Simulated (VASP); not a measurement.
Ta2NbN3: single point with PBE

Ta2NbN3:

```
Ta Nb N
1.0
    -2.14651    2.14651    4.17212
     2.14651   -2.14651    4.17212
     2.14651    2.14651   -4.17212
Ta Nb N
2 1 3
Direct
  0.75000 0.25000 0.50000
  0.25000 0.75000 0.50000
  0.50000 0.50000 0.00000
  0.50000 0.00000 0.50000
  0.00000 0.50000 0.50000
  0.00000 0.00000 0.00000
```

The cell was generated, and may not be a known phase.

* Program: VASP 6.6.1
* Task: single point
* Functional: PBE
* Potentials or basis: VASP PAW PBE potentials, release 64 (Ta_pv, Nb_sv, N)
* Cutoff: 600 eV
* k mesh: 3 × 3 × 3
* Occupations: gaussian, width 0.15 eV
* Spin: no spin polarisation

The pressure is 0.0 GPa and the band gap on the k mesh is zero (bands 25 and 26 overlap by 0.19 eV).

Stress tensor (GPa, compression positive):
```
-0.46  0.00  0.00
 0.00 -0.46  0.00
 0.00  0.00  0.83
```

Levels at points of the mesh, in eV from the Fermi level:
```
           k point  band 22  band 23  band 24  band 25  band 26  band 27  band 28  band 29
(0.00, 0.00, 0.00)    -2.75    -1.25    -1.25     0.28     1.00     1.70     1.70     2.14
```

Run time: 42 s on 1 thread of Intel Xeon 8481C, with other jobs on the host, peak memory 0.26 GiB.

Caveat: the k points lie up to 0.55 Å⁻¹ apart; spin-orbit coupling is left out, which moves the levels of the heavy elements.
